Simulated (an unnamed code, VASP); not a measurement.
# One calculation of KCl, two programs

The input INCAR:

```
SYSTEM = KCl
  ALGO = Normal
  EDIFF = 1E-6
  ENCUT = 500
  GGA = PS
  GGA_COMPAT = .False.
  ISIF = 2
  ISMEAR = 0
  LASPH = .True.
  LCHARG = .False.
  LREAL = .False.
  LWAVE = .False.
  NBANDS = 15
  NELM = 120
  PREC = Accurate
  SIGMA = 0.01
```

Contents of KPOINTS:

```
k-points
0
Gamma
  6 6 6
  0 0 0
```

File POSCAR:

```
KCl
1.0
    3.0588520295      3.0588520295      0.0000000000
   -3.0588520295      3.0588520295      0.0000000000
    0.0000000000      3.0588520295      3.1398058424
K Cl
1 1
Direct
    0.0000000000      0.0000000000      0.0000000000
    0.5000000000      0.5000000000      0.0000000000
```

Input for the unnamed code:

```yaml
crystal:
  lattice:
    - [3.05885202952, 3.05885202952, 0.0]
    - [-3.05885202952, 3.05885202952, 0.0]
    - [0.0, 3.05885202952, 3.13980584235]
  atoms:
    - { symbol: K, position: [0.0, 0.0, 0.0] }
    - { symbol: Cl, position: [0.5, 0.5, 0.0] }
kpoints:
  mp_grid: { grid: [6, 6, 6] }
scf:
  occupations: { method: fixed }
  convergence: { dr2_threshold: 1.0e-10 }
hamiltonian:
  xc: pbesol
  pseudopotentials: { kind: all_electron, lapw: { basis_error: 0.0005 } }
output:
  forces: true
  stress: true
  eigenstates:
    kpoints:
      - [0.0, 0.0, 0.0]
      - [-0.5, -0.5, -0.5]
      - [-0.5, 0.5, 0.0]
      - [0.0, 0.0, -0.5]
      - [0.0, -0.5, -0.5]
      - [0.0, 0.5, 0.0]
      - [-0.5, 0.0, 0.0]
      - [-0.5, 0.0, -0.5]
  eigenvalues: true
```

Change from the starting cell: film at in-plane strain -0.02.

Alike in both runs: task single point; functional PBEsol; k mesh 6 × 6 × 6; no spin polarisation.

```csv
,VASP,unnamed code
version,VASP 6.6.1,unnamed code
potentials or method,"VASP PAW PBE potentials, release 64 (K_sv, Cl), cutoff 500 eV","all-electron LAPW, scalar-relativistic"
occupations,"gaussian, width 0.01 eV",fixed
```

The unnamed code gave:

```
gap on the k mesh at the Fermi level (eV)                     : 5.21
pressure (GPa)                                                : 0.7
traceless stress, the component that is largest in VASP (GPa) : -0.74
```

Q: What did VASP give for the same quantities?

A: gap on the k mesh at the Fermi level (eV): 5.20; pressure (GPa): 0.8; traceless stress, the component that is largest in VASP (GPa): -0.76.

VASP's potentials were made for PBE, not for PBEsol. The unnamed code ran all-electron here, and VASP with PAW potentials.

Time and hardware:

- unnamed code: 4.7 s of wall time on 1 thread of an Intel Xeon Platinum 8488C (Sapphire Rapids), started by `dft run input.yaml --threads 1 --pin off --max-ram 3072MiB --backend cpu --events-out ev --progress --plain --runs-dir out`.

Each time is that of a single run on a shared host, so it is rough. A time includes anything else that the run computed. The unnamed code was a development build. These times show the scale of the cost.
